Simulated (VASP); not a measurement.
Write the native input for VASP 6.6.1 that does the following.

| Quantity | Value |
| --- | --- |
| Task | single point |
| Functional | PBE |
| Potentials or basis | VASP PAW PBE potentials, release 64 (Zr_sv) |
| Cutoff | 500 eV |
| k mesh | 12 × 12 × 14 |
| Occupations | methfessel-paxton, width 0.2 eV |
| Spin | no spin polarisation |
| Dipole correction | no |
| Further INCAR settings | ALGO = Normal; EDIFF = 1e-06; NBANDS = 25 |

The structure of Zr lies in POSCAR:

```
Zr
1.0
    5.1926719823      0.0000000000      0.0000000000
   -2.5963359911      4.4969858502      0.0000000000
    0.0000000000      0.0000000000      3.2355738530
Zr
3
Direct
    0.6666666667      0.3333333333      0.5000000000
    0.3333333333      0.6666666667      0.5000000000
    0.0000000000      0.0000000000      0.0000000000
```

This isn't the form of Zr at room conditions, which is hcp.

The input as run:

INCAR

```
  PREC = Accurate
  ENCUT = 500
  EDIFF = 1E-6
  ISMEAR = 1
  SIGMA = 0.2
  LREAL = False
  LASPH = True
  NELM = 120
  ALGO = Normal
  ISIF = 2
  LWAVE = False
  LCHARG = False
  GGA = PE
  NBANDS = 25
  GGA_COMPAT = False
```

KPOINTS

```
regular mesh
0
Gamma
  12 12 14
```

Potentials or basis: VASP PAW PBE potentials, release 64 (Zr_sv).

Command:

```console
$ cat potpaw_PBE.64/Zr_sv/POTCAR > POTCAR
$ mpirun -np 1 vasp_std > vasp.out
```

It gave:

* Pressure: -7.0 GPa
* Band gap on the k mesh: zero (bands 18 and 19 overlap by 0.47 eV)

Caveat: the cell stands under tension.

Wall time 7.1 min on 1 thread of Oxide Virtual Turin-like Processor, on a shared host, peak memory 0.3 GiB.
